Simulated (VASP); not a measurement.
# InSe2 (P4_2/mnm) in VASP: relaxation of cell and atoms with r2SCAN

Aim: the relaxation of cell and atoms of InSe2 with r2SCAN.

Everything below comes from runs of VASP 6.6.1. Logs are shortened: lines on timing, memory, paths and dates and some standing lists are left out, and cuts for length are marked.

## 1. The cell of the first run

It takes space group P4_2/mnm (No. 136, tetragonal). The conventional cell has a = 6.162 Å, b = 6.162 Å, c = 3.969 Å, α = 90.00°, β = 90.00°, γ = 90.00°. Within 3.4 Å of In (site symmetry mmm) lie 6 Se at 2.61 to 2.67 Å. Se (site symmetry m2m) has 3 In at 2.61 to 2.67 Å and 1 Se at 3.38 Å within 3.4 Å.

## 2. Relaxation of cell and atoms, r2SCAN

The input, POSCAR:

```
InSe2
1.0
    6.1621803235      0.0000000000      0.0000000000
    0.0000000000      6.1621803235      0.0000000000
    0.0000000000      0.0000000000      3.9690665166
In Se
2 4
Direct
    0.0000000000      0.0000000000      0.0000000000
    0.5000000000      0.5000000000      0.5000000000
    0.3060000000      0.3060000000      0.0000000000
    0.1940000000      0.8060000000      0.5000000000
    0.6940000000      0.6940000000      0.0000000000
    0.8060000000      0.1940000000      0.5000000000
```

The input, INCAR.step1:

```
SYSTEM = InSe2
PREC = Accurate
ENCUT = 600
ISMEAR = 0
SIGMA = 0.1
LREAL = .False.
LASPH = .True.
NELM = 80
GGA = PE
ALGO = Normal
EDIFF = 1E-4
LWAVE = .True.
LCHARG = .False.
```

The input, INCAR.step2:

```
SYSTEM = InSe2
PREC = Accurate
ENCUT = 600
EDIFF = 1E-7
ISMEAR = 0
SIGMA = 0.1
LREAL = .False.
LASPH = .True.
NELM = 80
ALGO = Normal
ISIF = 3
LWAVE = .False.
LCHARG = .False.
METAGGA = R2SCAN
LMIXTAU = .True.
IBRION = 2
NSW = 90
EDIFFG = -0.04
ISTART = 1
```

The input, KPOINTS:

```
Automatic mesh
0
Gamma
  4 4 4
  0 0 0
```

Potentials or basis: VASP PAW PBE potentials, release 64 (In_d, Se).

On the command line:

```console
$ cat potpaw_PBE.64/In_d/POTCAR potpaw_PBE.64/Se/POTCAR > POTCAR
$ cp INCAR.step1 INCAR
$ mpirun -np 1 vasp_std > vasp.out
$ cp INCAR.step2 INCAR
$ mpirun -np 1 vasp_std > vasp.out
```

OUTCAR:

```text
SYSTEM = InSe2
   PREC = Accurate
   ENCUT = 600
   EDIFF = 1E-7
   ISMEAR = 0
   LREAL = .False.
   LASPH = .True.
   NELM = 80
   ISIF = 3
   METAGGA = R2SCAN
   IBRION = 2
   NSW = 90
   EDIFFG = -0.04
   ISTART = 1

 ion  position               nearest neighbor table
   1  0.000  0.000  0.000-   4 2.61   6 2.61   4 2.61   6 2.61   5 2.67   3 2.67
   2  0.500  0.500  0.500-   3 2.61   5 2.61   3 2.61   5 2.61   4 2.67   6 2.67
   3  0.306  0.306  0.000-   2 2.61   2 2.61   1 2.67
   4  0.194  0.806  0.500-   1 2.61   1 2.61   2 2.67
   5  0.694  0.694  0.000-   2 2.61   2 2.61   1 2.67
   6  0.806  0.194  0.500-   1 2.61   1 2.61   2 2.67

  LATTYP: Found a simple tetragonal cell.
 ALAT       =     6.1621803235
 C/A-ratio  =     0.6441010013

  Lattice vectors:

 A1 = (   6.1621803235,   0.0000000000,   0.0000000000)
 A2 = (   0.0000000000,   6.1621803235,   0.0000000000)
 A3 = (   0.0000000000,   0.0000000000,   3.9690665166)

Analysis of symmetry for initial positions (statically):
=====================================================================
 Subroutine PRICEL returns:
 Original cell was already a primitive cell.

 Routine SETGRP: Setting up the symmetry group for a
 simple tetragonal supercell.

 Subroutine GETGRP returns: Found 16 space group operations
 (whereof  8 operations were pure point group operations)
 out of a pool of 16 trial point group operations.

The static configuration has the point symmetry D_2h.
 The point group associated with its full space group is D_4h.

Analysis of symmetry for dynamics (positions and initial velocities):
=====================================================================
 Subroutine PRICEL returns:
 Original cell was already a primitive cell.

 Routine SETGRP: Setting up the symmetry group for a
 simple tetragonal supercell.

 Subroutine GETGRP returns: Found 16 space group operations
 (whereof  8 operations were pure point group operations)
 out of a pool of 16 trial point group operations.

The dynamic configuration has the point symmetry D_2h.
 The point group associated with its full space group is D_4h.

 Subroutine INISYM returns: Found 16 space group operations
 (whereof  8 operations are pure point group operations),
 and found     1 'primitive' translations

----------------------------------------------------------------------------------------

                                     Primitive cell

  volume of cell :     150.7152

  direct lattice vectors                    reciprocal lattice vectors
     6.162180324  0.000000000  0.000000000     0.162280223  0.000000000  0.000000000
     0.000000000  6.162180324  0.000000000     0.000000000  0.162280223  0.000000000
     0.000000000  0.000000000  3.969066517     0.000000000  0.000000000  0.251948410

[... 72 lines left out ...]
   NGX,Y,Z   is equivalent  to a cutoff of  13.49, 13.49, 13.40 a.u.
   NGXF,Y,Z  is equivalent  to a cutoff of  26.98, 26.98, 26.81 a.u.
 SYSTEM =  InSe2
   PREC   = accura    normal or accurate (medium, high low for compatibility)
   ISTART =      1    job   : 0-new  1-cont  2-samecut
   ICHARG =      0    charge: 1-file 2-atom 10-const
   ISPIN  =      1    spin polarized calculation?
   LNONCOLLINEAR =      F non collinear calculations
   LSORBIT =      F    spin-orbit coupling
   LASPH  =      T    aspherical Exc in radial PAW
   ENCUT  =  600.0 eV  44.10 Ry    6.64 a.u.  12.31 12.31  7.93*2*pi/ulx,y,z
   NELM   =     80;   NELMIN=  2; NELMDL=  0     # of ELM steps
   EDIFF  = 0.1E-06   stopping-criterion for ELM
   LREAL  =      F    real-space projection
   EDIFFG = -.4E-01   stopping-criterion for IOM
   NSW    =     90    number of steps for IOM
   IBRION =      2    ionic relax: 0-MD 1-quasi-New 2-CG
   NFREE  =      1    steps in history (QN), initial steepest desc. (CG)
   ISIF   =      3    stress and relaxation
   ISYM   =      2    0-nonsym 1-usesym 2-fastsym
   POTIM  = 0.5000    time-step for ionic-motion
   TEBEG  =    0.0;   TEEND  =   0.0 temperature during run
   PSTRESS=    0.0 pullay stress
   NELECT =      50.0000    total number of electrons
   NUPDOWN=      -1.0000    fix difference up-down
   EMIN   =  10.00;   EMAX   =-10.00  energy-range for DOS
   EFERMI =   0.00;   METHOD = LEGACY
   ISMEAR =     0;   SIGMA  =   0.10  broadening in eV -4-tet -1-fermi 0-gaus
   EFERMI_NEDOS =   21; number of points for ismear=-14 and -15
   IALGO  =     38    algorithm
   IMIX   =      4    mixing-type and parameters
     AMIX     =   0.40;   BMIX     =  1.00
     AMIX_MAG =   1.60;   BMIX_MAG =  1.00
  volume/ion in A,a.u.               =      25.12       169.51
  Fermi-wavevector in a.u.,A,eV,Ry     =   1.133302  2.141631 17.474971  1.284374
  Thomas-Fermi vector in A             =   2.270005
   LORBIT       =      0    0 simple, 1 ext, 2 COOP (PROOUT), +10 PAW based schemes
   METAGGA = R2SCAN    functional components
   LHFCALC =     F    Hartree Fock is set to
   AEXX    =    0.0000 exact exchange contribution
   IVDW    =     0    specifies the selected vdW correction
   LEPSILON=     F    determine dielectric tensor
   LRPA    =     F    only Hartree local field effects (RPA)
 conjugate gradient relaxation of ions
 non-spin polarized calculation
 Gauss-broadening in eV      SIGMA  =   0.10
  energy-cutoff  :      600.00
  volume of cell :      150.72
 maximum number of plane-waves:      5080
 NGX is ok and might be reduce to    50

--------------------------------------- Ionic step        1  -------------------------------------------

 number of electron      49.9999999 magnetization

 Free energy of the ion-electron system (eV)
  ---------------------------------------------------
  ext. energy  EPLUGINS =         0.00000000
  ---------------------------------------------------
  free energy    TOTEN  =      -103.22445154 eV

  energy without entropy =     -103.17672642  energy(sigma->0) =     -103.20058898

 E-fermi :   3.6016     XC(G=0): -10.0168

 val. band max:        3.5992310243   @ k =   0.2500   0.0000   0.2500
 cond. band min:       3.6181347317   @ k =   0.5000   0.5000   0.2500
 fundamental gap:      0.0189037074
 Fermi energy:         3.6015705843

 k-point     1 :       0.0000    0.0000    0.0000
  band No.  band energies     occupation
      1     -11.5611      2.00000
      2     -11.1749      2.00000
      3     -11.0168      2.00000
      4     -11.0168      2.00000
      5     -10.8816      2.00000
      6     -10.8687      2.00000
[... 782 lines left out ...]
--------------------------------------- Ionic step        6  -------------------------------------------

 number of electron      49.9999970 magnetization

 Free energy of the ion-electron system (eV)
  ---------------------------------------------------
  ext. energy  EPLUGINS =         0.00000000
  ---------------------------------------------------
  free energy    TOTEN  =      -103.59594524 eV

  energy without entropy =     -103.54776883  energy(sigma->0) =     -103.57185704

 E-fermi :   2.5642     XC(G=0):  -9.5204

 val. band max:        2.5635071504   @ k =   0.2500   0.0000   0.2500
 cond. band min:       2.5762335560   @ k =   0.5000   0.2500   0.2500
 fundamental gap:      0.0127264055
 Fermi energy:         2.5642091451

 k-point     1 :       0.0000    0.0000    0.0000
  band No.  band energies     occupation
      1     -12.2857      2.00000
      2     -11.9848      2.00000
      3     -11.8956      2.00000
      4     -11.8956      2.00000
      5     -11.7877      2.00000
      6     -11.7834      2.00000
[... 616 lines left out ...]
  FREE ENERGIE OF THE ION-ELECTRON SYSTEM (eV)
  ---------------------------------------------------
  free  energy   TOTEN  =      -103.5959452397 eV

  energy  without entropy=     -103.5477688332  energy(sigma->0) =     -103.57185704

 reached required accuracy - stopping structural energy minimisation
```

OSZICAR.step1:

```text
N       E                     dE             d eps       ncg     rms          rms(c)
DAV:   1     0.499039340536E+03    0.49904E+03   -0.24101E+04  1080   0.195E+03
DAV:   2     0.509550176121E+02   -0.44808E+03   -0.43568E+03  1100   0.460E+02
DAV:   3    -0.160683139970E+02   -0.67023E+02   -0.65327E+02  1398   0.178E+02
DAV:   4    -0.194027391460E+02   -0.33344E+01   -0.32453E+01  1242   0.388E+01
DAV:   5    -0.195346528982E+02   -0.13191E+00   -0.13175E+00  1616   0.825E+00    0.879E+00
DAV:   6    -0.190815865007E+02    0.45307E+00   -0.86852E-01  1508   0.208E+01    0.517E+00
DAV:   7    -0.190460081421E+02    0.35578E-01   -0.51538E-01  1616   0.792E+00    0.110E+00
DAV:   8    -0.190434548115E+02    0.25533E-02   -0.90361E-02  1598   0.429E+00    0.497E-01
DAV:   9    -0.190438516922E+02   -0.39688E-03   -0.43820E-03  1638   0.614E-01    0.172E-01
DAV:  10    -0.190438973890E+02   -0.45697E-04   -0.75247E-04  1348   0.509E-01
   1 F= -.19043897E+02 E0= -.19019417E+02  d E =-.489612E-01
```

Run time: 18 min. Hardware: 1 thread of Intel Xeon 6975P-C (Granite Rapids), shared host; peak memory 0.35 GiB.

What came out:

* Free energy: -103.5959 eV
* Relaxed volume: 27.89 Å³/atom
* Relaxed cell: a = 6.395 Å, b = 6.395 Å, c = 4.091 Å, α = 90.00°, β = 90.00°, γ = 90.00°
* Space group after relaxing (to 0.1 Å): P4_2/mnm (No. 136)
* Energy gained by relaxing: 61.9 meV/atom
* Ionic steps: 6
* Pressure after relaxing: 0.1 GPa
* Largest force after relaxing: 0.020 eV/Å
* Band gap on the k mesh: zero (bands 25 and 26 overlap by 0.96 eV)

Forces in eV/Å, atoms in the order of the input:
```
In   0.000  0.000  0.000
In   0.000  0.000  0.000
Se  -0.014 -0.014  0.000
Se   0.014 -0.014  0.000
Se   0.014  0.014  0.000
Se  -0.014  0.014  0.000
```

The path:
```
step  energy change (eV)  largest force (eV/Å)  pressure (GPa)  volume (Å³)
   1              0.0000                0.4116            7.74       150.72
   2             -0.2296                0.1820           -3.31       178.74
   3             -0.3684                0.0172            0.03       166.95
   4             -0.3683                0.0108            0.14       166.61
   5             -0.3697                0.0029            0.13       166.80
   6             -0.3715                0.0201            0.09       167.32
```

Final structure:
```xyz
6
Lattice="6.3950 0.0000 0.0000 0.0000 6.3950 0.0000 0.0000 0.0000 4.0913" Properties=species:S:1:pos:R:3 pbc="T T T"
In    0.0000    0.0000    0.0000
In    3.1975    3.1975    2.0457
Se    1.9501    1.9501    0.0000
Se    1.2474    5.1476    2.0457
Se    4.4450    4.4450    0.0000
Se    5.1476    1.2474    2.0457
```

Levels at points of the mesh, in eV from the Fermi level:
```
           k point  band 22  band 23  band 24  band 25  band 26  band 27  band 28  band 29
(0.00, 0.00, 0.00)    -0.24    -0.24     0.24     0.24     0.51     0.74     3.37     4.52
(0.50, 0.00, 0.00)    -1.24    -0.10    -0.10     0.21     0.21     2.81     2.81     5.04
(0.50, 0.50, 0.00)    -0.94    -0.49    -0.49    -0.32    -0.32     2.82     2.82     5.67
(0.00, 0.00, 0.50)    -1.56    -0.99    -0.99    -0.73    -0.73     3.05     3.05     7.37
(0.50, 0.00, 0.50)    -1.22    -0.39    -0.39     0.13     0.13     3.61     3.61     4.83
(0.50, 0.50, 0.50)    -1.48    -0.26    -0.26    -0.26    -0.26     2.30     2.30     6.37
```

Caveat: the k points lie up to 0.38 Å⁻¹ apart in the final cell, too coarse for converged energies and pressures of a metal; the PAW data sets were made with another functional, which shifts forces and pressure a little; spin-orbit coupling is left out, which moves the levels of the heavy elements.
